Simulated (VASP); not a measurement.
A run of VASP 6.6.1:

Contents of INCAR:

```
SYSTEM = Ga16SiAs16
PREC = Accurate
ENCUT = 400
EDIFF = 1E-6
ISMEAR = -1
SIGMA = 0.01
LREAL = Auto
LASPH = .True.
NELM = 120
ALGO = Normal
ISIF = 2
LWAVE = .False.
LCHARG = .False.
GGA = PE
NBANDS = 168
NELECT = 289.0
GGA_COMPAT = .False.
```

KPOINTS

```
Automatic mesh
0
Gamma
  1 1 1
  0.25 0.25 0.25
```

POSCAR

```
Ga16SiAs16
1.0
   -5.6649742000      5.6649742000     -5.6649742000
    5.6649742000      5.6649742000      5.6649742000
    5.6649742000     -5.6649742000     -5.6649742000
Ga As Si
16 16 1
Direct
   -0.0005908518      0.0006844628      0.0002658025
   -0.0012045660      0.2491756760      0.7522884094
   -0.0009127832      0.5017662301      0.5001767863
   -0.0005890340      0.7493243537      0.2512103932
    0.2476833402     -0.0014466171      0.7488418826
    0.2512736478      0.2491800508      0.5000484095
    0.2474792716      0.4977517429      0.2490455367
    0.2299911636      0.7491538275     -0.0003847227
    0.4989706573      0.0002105451      0.5003527191
    0.4991341485      0.2499202770      0.2513030736
    0.4986022657      0.4806828977     -0.0003902186
    0.4987642636      0.7490854529      0.7315404562
    0.7701607589      0.0205078926      0.2710732655
    0.7499765384      0.2497913011      0.0002423919
    0.7477950678      0.4976397365      0.7484550116
    0.7503137772      0.7494160947      0.5005909115
   -0.0004464105     -0.0001006142      0.7505998411
    0.0129344922      0.2634395581      0.5139987394
   -0.0004070693      0.5000645618      0.2505798281
   -0.0124592091      0.7500290990      0.0005379353
    0.2495749656     -0.0000722439      0.5007953186
    0.2496162485      0.2500470572      0.2506057151
    0.2514002408      0.5019446036      0.0008979066
    0.2514108797      0.7502650885      0.7525233112
    0.4997351198     -0.0016659335      0.2490242669
    0.4994925655      0.2382519270      0.0007402589
    0.4997343880      0.5018349329      0.7525191161
    0.4995113860      0.7498298852      0.4889307617
    0.7479154391     -0.0016110961      0.0007899969
    0.7494780005      0.2500456906      0.7507620118
    0.7494156000      0.4999600211      0.5006819617
    0.7478023188      0.7501314848      0.2489579189
    0.5012976302      0.7520668415      0.0028137449
```

Potentials or basis: VASP PAW PBE potentials, release 64 (Ga_d, As, Si).

Command:

```bash
$ cat potpaw_PBE.64/Ga_d/POTCAR potpaw_PBE.64/As/POTCAR potpaw_PBE.64/Si/POTCAR > POTCAR
$ mpirun -np 1 vasp_std > vasp.out
```

Hardware: 1 thread of Intel Xeon 8259CL (shared host).

Task: How long does it take, and how much memory?

Result: Wall time 8.8 min on 1 thread of Intel Xeon 8259CL, on a shared host, peak memory 0.58 GiB. Counts: scf iterations 17, k points 1.
